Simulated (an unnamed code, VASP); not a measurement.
## ZrTeO in VASP and in the unnamed code

INCAR

```
PREC = Accurate
ENCUT = 520
EDIFF = 1E-6
ISMEAR = -1
SIGMA = 0.02
LREAL = False
LASPH = True
NELM = 200
ALGO = Normal
ISIF = 2
LWAVE = False
LCHARG = True
ISPIN = 2
MAGMOM = 0 0 0
LORBIT = 11
LMAXMIX = 4
LDIPOL = True
IDIPOL = 3
DIPOL = 0.5 0.5 0.292
GGA = PE
LELF = True
LVHAR = True
LVACPOTAV = True
NBANDS = 23
GGA_COMPAT = False
NELMDL = -8
```

KPOINTS

```
Automatic mesh
0
Gamma
  6 6 1
```

POSCAR

```
ZrTeO
1.0
    3.4872519780      0.0000000000      0.0000000000
   -1.7436259890      3.0200488024      0.0000000000
    0.0000000000      0.0000000000     30.8065654408
Zr O Te
1 1 1
Direct
    0.3333333333      0.6666666667      0.3059019100
    0.6666666667      0.3333333333      0.3330378507
    0.6666666667      0.3333333333      0.2374967915
```

Input for the unnamed code:

```yaml
crystal:
  lattice:
    - [3.487251978, 0.0, 0.0]
    - [-1.743625989, 3.0200488024, 0.0]
    - [0.0, 0.0, 30.8065654408]
  atoms:
    - { symbol: Zr, position: [0.3333333333, 0.6666666667, 0.30590191] }
    - { symbol: O, position: [0.6666666667, 0.3333333333, 0.3330378507] }
    - { symbol: Te, position: [0.6666666667, 0.3333333333, 0.2374967915] }
  periodic: [true, true, false]
kpoints:
  mp_grid: { grid: [6, 6, 1] }
hamiltonian:
  xc: pbe
scf:
  occupations: { method: fermi_dirac, width: 0.02 }
  n_extra_bands: 4
  max_iter: 59
output:
  forces: true
  stress: true
  eigenvalues: true
magnetization:
  spin_polarized: true
  initial_magnetization: 6.0
```

Alike in both runs: task single point; functional PBE; k mesh 6 × 6 × 1; occupations fermi-dirac, width 0.02 eV; collinear spin.

|  | VASP | unnamed code |
| --- | --- | --- |
| version | VASP 6.6.1 | unnamed code |
| potentials or method | VASP PAW PBE potentials, release 64 (Zr_sv, O, Te) | plane waves |
| plane-wave cutoff (eV) | 520 | 420 |
| valence electrons in the cell | 24 | 34 |

```csv
,VASP,unnamed code,unnamed code less VASP
gap on the k mesh at the Fermi level (eV),none,none,-
rms of the force components (eV/Å),0.200,0.194,-0.0061
```

Atom by atom the forces differ by 0.007 eV/Å (rms over components). A gap of «none» marks a metal or a gap that the smearing closes. With one functional, cell and mesh, what is left measures potentials, basis and numerics. VASP's potentials hold 24 valence electrons a cell and the unnamed code's 34, so a difference there can come from the potentials and not from the codes. The unnamed code's warnings: filled band counts differ across k points, moment headroom below auto, seeded moment not kept.

Neither program's run includes spin-orbit coupling.

Cost of the runs:

- unnamed code: 5.5 s of wall time on 4 threads of an Arm Neoverse V1, started by `dft run input.yaml --threads 4 --pin off --max-ram 4608MiB --backend cpu --events-out ev --progress --plain --runs-dir out`.

Each time is that of a single run on a host shared with other jobs, which can slow it. A time includes anything else that the run computed. The unnamed code was a development build.
